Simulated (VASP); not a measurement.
## HoSiI4: single point with PBE

HoSiI4:

```xyz
6
Lattice="4.0902 0.0000 0.0000 -2.0451 3.5422 0.0000 0.0000 0.0000 15.7715" Properties=species:S:1:pos:R:3 pbc="T T T"
Ho    2.0451    1.1807    7.8858
Si    2.0451    1.1807    0.0000
I     0.0000    2.3615    9.8560
I     0.0000    0.0000   13.8843
I     0.0000    0.0000    1.8872
I     0.0000    2.3615    5.9155
```

The cell was built from a structure type or drawn by symmetry, and may not be a known phase.

```json
{
 "Program": "VASP 6.6.1",
 "Task": "single point",
 "Functional": "PBE",
 "Potentials or basis": "VASP PAW PBE potentials, release 64 (Ho_3, Si, I), 4f in core",
 "Cutoff": "500 eV",
 "k mesh": "6 × 6 × 1",
 "Occupations": "gaussian, width 0.1 eV",
 "Spin": "no spin polarisation"
}
```

```json
{
 "Pressure": "0.1 GPa",
 "Largest force": "0.023 eV/Å",
 "Band gap on the k mesh": "zero (an odd number of electrons rules out a gap without spin polarisation)"
}
```

Forces on the atoms (eV/Å):
```
Ho   0.000  0.000  0.000
Si   0.000  0.000  0.000
I    0.000  0.000  0.023
I    0.000  0.000 -0.021
I    0.000  0.000  0.021
I    0.000  0.000 -0.023
```

Stress tensor (GPa, compression positive):
```
0.00 0.00 0.00
0.00 0.00 0.00
0.00 0.00 0.30
```

Levels at points of the mesh, in eV from the Fermi level:
| k point | band 16 | band 17 | band 18 | band 19 | band 20 | band 21 | band 22 | band 23 | band 24 | band 25 |
| --- | --- | --- | --- | --- | --- | --- | --- | --- | --- | --- |
| (0.00, 0.00, 0.00) | -2.87 | -2.87 | -2.28 | -2.16 | -2.16 | 0.53 | 0.69 | 0.69 | 0.91 | 1.54 |
| (0.50, 0.00, 0.00) | -3.55 | -3.33 | -2.86 | -2.85 | -2.76 | -0.38 | 0.23 | 0.92 | 1.30 | 2.38 |

Run time: 44 s on 1 thread of Intel(R) Xeon(R) 6975P-C (Granite Rapids), with other jobs on the host, peak memory 0.32 GiB.

Caveat: the k points lie up to 0.40 Å⁻¹ apart, too coarse for converged energies and pressures of a metal; spin-orbit coupling is left out, which moves the levels of the heavy elements; this functional lacks dispersion, which binds the layers, so the pressure and a relaxed spacing across them are unreliable; the 4f electrons are frozen in the core, so they carry no moment and show no levels; an odd number of electrons without spin polarisation forces a metal; a magnetic or distorted state may lie lower; the run has no spin polarisation. Spin polarisation is off, so any magnetic state and its effect on volume and gap are missing.
